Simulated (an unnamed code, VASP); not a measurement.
**One calculation of SnO2, two programs**

INCAR

```
SYSTEM = SnO2
PREC     = Accurate       ! precision mode
ENCUT    = 520            ! plane-wave cutoff, eV
EDIFF    = 1E-6           ! SCF threshold, eV
ISMEAR   = 0              ! smearing method
SIGMA    = 0.05           ! smearing width, eV
LREAL    = .False.        ! projectors in reciprocal space
LASPH    = .True.         ! aspherical terms in the spheres
NELM     = 80             ! most SCF steps
ALGO     = Normal         ! electronic algorithm
ISIF     = 2              ! what is computed and relaxed
LWAVE    = .False.        ! write WAVECAR
LCHARG   = .False.        ! write CHGCAR
IBRION   = 2              ! ionic algorithm
NSW      = 50             ! ionic steps
EDIFFG   = -0.01          ! ionic threshold
KPAR     = 2
```

File KPOINTS:

```
regular mesh
0
Gamma
  6 6 10
  0 0 0
```

Contents of POSCAR:

```
SnO2
1.0
    4.9773773159      0.0000000000      0.0000000000
    0.0000000000      4.4123282784      0.0000000000
    0.0000000000      0.0000000000      2.9806269245
Sn O
2 4
Direct
    0.5000000000      0.5000000000      0.5000000000
    0.0000000000      0.0000000000      0.0000000000
    0.3059833077      0.3061758397      0.0000000000
    0.8059833077      0.1938241603      0.5000000000
    0.1940166923      0.8061758397      0.5000000000
    0.6940166923      0.6938241603      0.0000000000
```

Input for the unnamed code:

```yaml
crystal:
  lattice:
    - [4.9773773159, 0.0, 0.0]
    - [0.0, 4.4123282784, 0.0]
    - [0.0, 0.0, 2.9806269245]
  atoms:
    - { symbol: Sn, position: [0.5, 0.5, 0.5] }
    - { symbol: Sn, position: [0.0, 0.0, 0.0] }
    - { symbol: O, position: [0.3059833077, 0.3061758397, 0.0] }
    - { symbol: O, position: [0.8059833077, 0.1938241603, 0.5] }
    - { symbol: O, position: [0.1940166923, 0.8061758397, 0.5] }
    - { symbol: O, position: [0.6940166923, 0.6938241603, 0.0] }
basis:
  ecutwfc: 520.0
kpoints:
  mp_grid: { grid: [6, 6, 10] }
hamiltonian:
  xc: lda
scf:
  occupations: { method: gaussian, width: 0.05 }
output:
  forces: true
  stress: true
  eigenvalues: true
relax:
  adjacent_minimum: "off"
  f_tol: 0.01
  max_steps: 30
```

Change from the starting cell: volume 10.910 Å^3 an atom, stretch along a over the lengths across it, relative to the relaxed cell 1.1282.

Alike in both runs: task relaxation of the atoms; functional LDA; k mesh 6 × 6 × 10; occupations gaussian, width 0.05 eV; no spin polarisation.

```csv
,VASP,unnamed code
version,VASP 6.6.1,unnamed code
potentials or method,"VASP PAW LDA potentials, release 64 (Sn_d, O)","scalar-relativistic, plane waves, PAW"
plane-wave cutoff (eV),520,520
valence electrons in the cell,52,52
```

```tsv
	VASP	unnamed code	unnamed code less VASP
gap on the k mesh at the Fermi level, each at its own relaxed structure (eV)	2.52	2.50	-0.015
```

LDA's correlation is that of Perdew and Zunger in VASP and of Perdew and Wang (1992) in the unnamed code. The unnamed code's warnings: stress scf threshold loose.

How long it took:

|  | unnamed code | VASP |
| --- | --- | --- |
| wall time | 38 s | not given |
| run on | 2 threads | 2 cores (one MPI rank each) |
| processor | Intel Xeon Platinum 8375C (Ice Lake) | AMD EPYC 9R45 (Zen 5) |
| launch command | `dft run input.yaml --threads 2 --pin off --max-ram 4096MiB --backend cpu --events-out ev --progress --plain --runs-dir out` | `mpirun -np 2 vasp_std > vasp.out` |

Each run was timed once on a host shared with other jobs, which can slow it. The unnamed code's time covers its whole relaxation, of 5 steps. The unnamed code was a development build.
